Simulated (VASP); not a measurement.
Set up this calculation in VASP 6.6.1, as the native input.

* Task: single point
* Functional: PBE
* Dispersion: D3(BJ)
* Potentials or basis: VASP PAW PBE potentials, release 64 (Sn_d, Se, Te)
* Cutoff: 400 eV
* k mesh: 6 × 6 × 1
* Occupations: gaussian, width 0.1 eV
* Spin: no spin polarisation
* Dipole correction: yes
* Further INCAR settings: ALGO = Normal; EDIFF = 1e-06; NBANDS = 20; NELMDL = -8

The structure of SnTeSe lies in POSCAR:

```
SnTeSe
1.0
    3.6520814400      0.0000000000      0.0000000000
   -1.8260407200      3.1627953037      0.0000000000
    0.0000000000      0.0000000000     32.0000000000
Sn Se Te
1 1 1
Direct
    0.0000000000      0.0000000000      0.5000000000
    0.3333333333      0.6666666667      0.5483992698
    0.6666666667      0.3333333333      0.4516007302
```

The input as run:

INCAR

```
SYSTEM = SnTeSe
PREC = Accurate
ENCUT = 400
EDIFF = 1E-6
ISMEAR = 0
SIGMA = 0.1
LREAL = .FALSE.
LASPH = .TRUE.
NELM = 120
ALGO = Normal
ISIF = 2
LWAVE = .FALSE.
LCHARG = .FALSE.
LDIPOL = .TRUE.
IDIPOL = 3
DIPOL = 0.5 0.5 0.500
GGA = PE
IVDW = 12
NBANDS = 20
GGA_COMPAT = .FALSE.
NELMDL = -8
```

KPOINTS

```
regular mesh
0
G
  6 6 1
  0 0 0
```

Potentials or basis: VASP PAW PBE potentials, release 64 (Sn_d, Se, Te).

Launch:

```sh
$ cat potpaw_PBE.64/Sn_d/POTCAR potpaw_PBE.64/Se/POTCAR potpaw_PBE.64/Te/POTCAR > POTCAR
$ mpirun -np 1 vasp_std > vasp.out
```

Results of the run:

* Largest force: 4.883 eV/Å
* Band gap on the k mesh: 0.18 eV (least direct gap 0.81 eV)
* Dispersion energy per atom: -0.330 eV

Caveat: semilocal functionals underestimate gaps, and a narrow one can read as zero; spin-orbit coupling is left out, which moves the levels of the heavy elements.

It took 45 s on 1 thread of Intel(R) Xeon(R) Processor (Emerald Rapids), with other jobs on the host, peak memory 0.35 GiB.
